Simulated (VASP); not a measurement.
# Mg3ZrN2: relaxation of cell and atoms with PBE

Crystal: Mg3ZrN2.

```xyz
6
Lattice="5.5064 0.0000 0.0000 -2.7532 4.7687 0.0000 0.0000 0.0000 3.2282" Properties=species:S:1:pos:R:3 pbc="T T T"
Mg   -1.3766    2.3844    0.0000
Mg    1.3766    2.3844    0.0000
Mg    2.7532    0.0000    0.0000
Zr    0.0000    0.0000    1.6141
N     2.7532    1.5896    1.6141
N     0.0000    3.1791    1.6141
```

The cell was generated, and may not be a known phase.

```
Program                : VASP 6.6.1
Task                   : relaxation of cell and atoms
Functional             : PBE
Potentials or basis    : VASP PAW PBE potentials, release 64 (Mg, Zr_sv, N)
Cutoff                 : 600 eV
k mesh                 : 4 × 4 × 5
Occupations            : gaussian, width 0.2 eV
Spin                   : no spin polarisation
Dipole correction      : no
Further INCAR settings : ALGO = Normal; EDIFF = 1e-07; IBRION = 2; EDIFFG = -0.08; NSW = 36; ISIF = 3
```

The relaxed volume is 13.51 Å³/atom, the relaxed cell is a = 5.489 Å, b = 5.489 Å, c = 3.107 Å, α = 90.00°, β = 90.00°, γ = 120.00° and the space group after relaxing (to 0.1 Å) is P6/mmm (No. 191). The energy gained by relaxing is 19.4 meV/atom. The ionic steps are 5 and the pressure after relaxing is 0.2 GPa. The band gap on the k mesh is zero (bands 14 and 15 overlap by 0.51 eV).

Stress tensor (GPa, compression positive):
```
 0.46  0.00  0.00
 0.00  0.46  0.00
 0.00  0.00 -0.45
```

Step by step:
```csv
step,energy change (eV),largest force (eV/Å),pressure (GPa),volume (Å³)
1,0.0000,0.0000,-5.07,84.77
2,-0.1028,0.0000,2.53,79.37
3,-0.1126,0.0000,0.64,80.53
4,-0.1125,0.0000,0.51,80.62
5,-0.1166,0.0000,0.15,81.07
```

Final structure:
```
Mg Zr N
1.0
     5.48880    0.00000    0.00000
    -2.74440    4.75344    0.00000
     0.00000    0.00000    3.10728
Mg Zr N
3 1 2
Direct
  0.00000 0.50000 0.00000
  0.50000 0.50000 0.00000
  0.50000 0.00000 0.00000
  0.00000 0.00000 0.50000
  0.66667 0.33333 0.50000
  0.33333 0.66667 0.50000
```

Levels at points of the mesh, in eV from the Fermi level:
| k point | band 11 | band 12 | band 13 | band 14 | band 15 | band 16 | band 17 | band 18 |
| --- | --- | --- | --- | --- | --- | --- | --- | --- |
| (0.00, 0.00, 0.00) | -3.19 | -1.84 | -1.58 | -0.10 | 1.56 | 1.56 | 2.50 | 2.50 |
| (0.50, 0.00, 0.00) | -1.96 | -1.81 | -1.67 | -0.32 | 0.90 | 1.12 | 1.55 | 2.48 |

Wall time 2.2 min on 1 thread of Intel(R) Xeon(R) Processor (Emerald Rapids), with other jobs on the host, peak memory 0.26 GiB.

Caveat: the k points lie up to 0.40 Å⁻¹ apart in the final cell, too coarse for converged energies and pressures of a metal.
